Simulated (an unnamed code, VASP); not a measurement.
## Two plane-wave programs on RePb

```
Re Pb
1.0
     0.00000    3.64919    3.64919
     3.64919    0.00000    3.64919
     3.64919    3.64919    0.00000
Re Pb
2 2
Direct
  0.50000 0.50000 0.50000
  0.75000 0.75000 0.75000
  0.00000 0.00000 0.00000
  0.25000 0.25000 0.25000
```

Alike in both runs: task relaxation of cell and atoms; functional PBE; k mesh 4 × 4 × 4; occupations gaussian, width 0.1 eV; no spin polarisation.

|  | VASP | unnamed code |
| --- | --- | --- |
| version | VASP 6.6.1 | unnamed code |
| potentials or method | VASP PAW PBE potentials, release 64 (Re_sv_GW, Pb_d), cutoff 560 eV | scalar-relativistic, plane waves, PAW |
| valence electrons in the cell | 58 | 58 |

```csv
,VASP,unnamed code,unnamed code less VASP
"gap on the k mesh at the Fermi level, each at its own relaxed structure (eV)",none,none,-
relaxed volume (Å³/atom),20.01,20.05,+0.046
relaxed length of the cell vector where the two differ most in proportion (Å),4.837,4.841,+0.0037
```

A gap of «none» marks a metal or a gap that the smearing closes.

The k mesh is coarse, so the values compare programs but aren't converged. Spin-orbit coupling is off throughout. Noted on VASP's run: the volume moved by over 15 %.

Run times:

- unnamed code: 13 s of wall time on 1 thread of an Arm Neoverse V1, started by `dft run input.yaml --threads 1 --pin off --max-ram 2560MiB --backend cpu --events-out ev --progress --plain --runs-dir out`.

Each time is that of a single run on a host shared with other jobs, which can slow it. The unnamed code's time covers its whole relaxation, of 5 steps. The unnamed code was a development build. These times show the scale of the cost.
